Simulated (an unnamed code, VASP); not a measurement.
# NbAs2: VASP beside the unnamed code

```
Nb As
1.0
     4.63738   -1.67165    0.00121
     4.63738    1.67165    0.00121
    -3.79105    0.00000    6.72793
Nb As
2 4
Direct
  0.15693 0.15693 0.19566
  0.84307 0.84307 0.80434
  0.40535 0.40535 0.10831
  0.59465 0.59465 0.89169
  0.85891 0.85891 0.47151
  0.14109 0.14109 0.52849
```

Alike in both runs: functional LDA; k mesh 12 × 12 × 6; occupations gaussian, width 0.1 eV; no spin polarisation.

The unnamed code relaxed the structure, and its values are those at the end. VASP's run is a single point on that final structure, the one shown.

```csv
,VASP,unnamed code
version,VASP 6.6.1,unnamed code
potentials or method,"VASP PAW LDA potentials, release 64 (Nb_sv, As)","scalar-relativistic, plane waves, PAW"
plane-wave cutoff (eV),500,420
valence electrons in the cell,46,86
```

|  | VASP | unnamed code | unnamed code less VASP |
| --- | --- | --- | --- |
| gap on the k mesh at the Fermi level (eV) | none | none | - |
| pressure (GPa) | 0.3 | 0.0 | -0.31 |
| rms of the force components (eV/Å) | 0.010 | 0.001 | -0.0095 |

LDA's correlation is that of Perdew and Zunger in VASP and of Perdew and Wang (1992) in the unnamed code. A gap of «none» marks a metal or a gap that the smearing closes. VASP's potentials hold 46 valence electrons a cell and the unnamed code's 86, so a difference there can come from the potentials and not from the codes.

Cost of the runs:

- unnamed code: 282 s of wall time on 2 threads of an Arm Neoverse V1, started by `dft run input.yaml --threads 2 --pin off --max-ram 5120MiB --backend cpu --events-out ev --progress --plain --runs-dir out`.

Each time is that of a single run on a host shared with other jobs, which can slow it. The unnamed code's time covers its whole relaxation, of 7 steps. The unnamed code was a development build.
